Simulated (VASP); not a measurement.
A run of VASP 6.6.1:

The input INCAR:

```
PREC = Accurate
ENCUT = 600
EDIFF = 1E-6
ISMEAR = 0
SIGMA = 0.01
LREAL = False
LASPH = True
NELM = 120
ALGO = Normal
ISIF = 2
LWAVE = False
LCHARG = False
GGA = PE
NBANDS = 47
GGA_COMPAT = False
```

Contents of KPOINTS:

```
regular mesh
0
Gamma
  8 8 4
```

File POSCAR:

```
HfTaN3
1.0
    2.8248782550     -2.7575112317     -0.0005539612
    2.8248782550      2.7575112317     -0.0005539612
   -2.3881237065      0.0000000000      8.3640274471
Hf Ta N
2 2 6
Direct
    0.0160478231      0.7788895650      0.5534988887
    0.7788895650      0.0160478231      0.0534988887
    0.3898348868      0.6205903433      0.2598246082
    0.6205903433      0.3898348868      0.7598246082
    0.3215965135      0.1095568494      0.1605443481
    0.7457088379      0.9050894425      0.7913059194
    0.6175141858      0.4943945528      0.9849702355
    0.4943945528      0.6175141858      0.4849702355
    0.9050894425      0.7457088379      0.2913059194
    0.1095568494      0.3215965135      0.6605443481
```

Potentials or basis: VASP PAW PBE potentials, release 64 (Hf_pv, Ta_pv, N).

Command:

```sh
$ cat potpaw_PBE.64/Hf_pv/POTCAR potpaw_PBE.64/Ta_pv/POTCAR potpaw_PBE.64/N/POTCAR > POTCAR
$ mpirun -np 1 vasp_std > vasp.out
```

Hardware: 1 thread of Intel(R) Xeon(R) 6975P-C (Granite Rapids) (shared host).

Q: Estimate the wall time of this run.

A: Wall time 5.6 min on 1 thread of Intel(R) Xeon(R) 6975P-C (Granite Rapids) (shared host), peak memory 0.6 GiB. Counts: scf iterations 16, k points 78.
